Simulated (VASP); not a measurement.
## TaF3: single point with HSE06

TaF3:

```
Ta F
1.0
     4.08839    0.00000    0.00000
     0.00000    4.08839    0.00000
     0.00000    0.00000    4.08839
Ta F
1 3
Direct
  0.00000 0.00000 0.00000
  0.00000 0.00000 0.50000
  0.00000 0.50000 0.00000
  0.50000 0.00000 0.00000
```

```json
{
  "Program": "VASP 6.6.1",
  "Task": "single point",
  "Functional": "HSE06",
  "Potentials or basis": "VASP PAW PBE potentials, release 64 (Ta_pv, F)",
  "Cutoff": "520 eV",
  "k mesh": "4 × 4 × 4",
  "Occupations": "fermi-dirac, width 0.05 eV",
  "Spin": "no spin polarisation"
}
```

```json
{
  "Pressure": "-0.1 GPa",
  "Band gap on the k mesh": "zero (bands 16 and 17 overlap by 2.82 eV)"
}
```

Levels at points of the mesh, in eV from the Fermi level:
```tsv
k point	band 12	band 13	band 14	band 15	band 16	band 17	band 18	band 19
(0.00, 0.00, 0.00)	-10.12	-10.11	-10.11	-10.11	-1.31	-1.31	-1.31	0.11
(0.50, 0.00, 0.00)	-10.68	-10.22	-10.11	-10.11	-1.24	0.21	0.21	2.30
(0.50, 0.50, 0.00)	-10.74	-10.43	-10.43	-9.56	0.29	0.29	1.35	2.97
(0.50, 0.50, 0.50)	-11.87	-9.56	-9.56	-9.56	1.52	1.52	1.52	4.50
```

Run time: 29 min on 1 thread of Intel(R) Xeon(R) Platinum 8259CL CPU @ 2.50GHz (Skylake/Cascade Lake), with other jobs on the host, peak memory 0.29 GiB.

Caveat: the k points lie up to 0.38 Å⁻¹ apart, too coarse for converged energies and pressures of a metal; the PAW data sets were made with another functional, which shifts forces and pressure a little; spin-orbit coupling is left out, which moves the levels of the heavy elements.
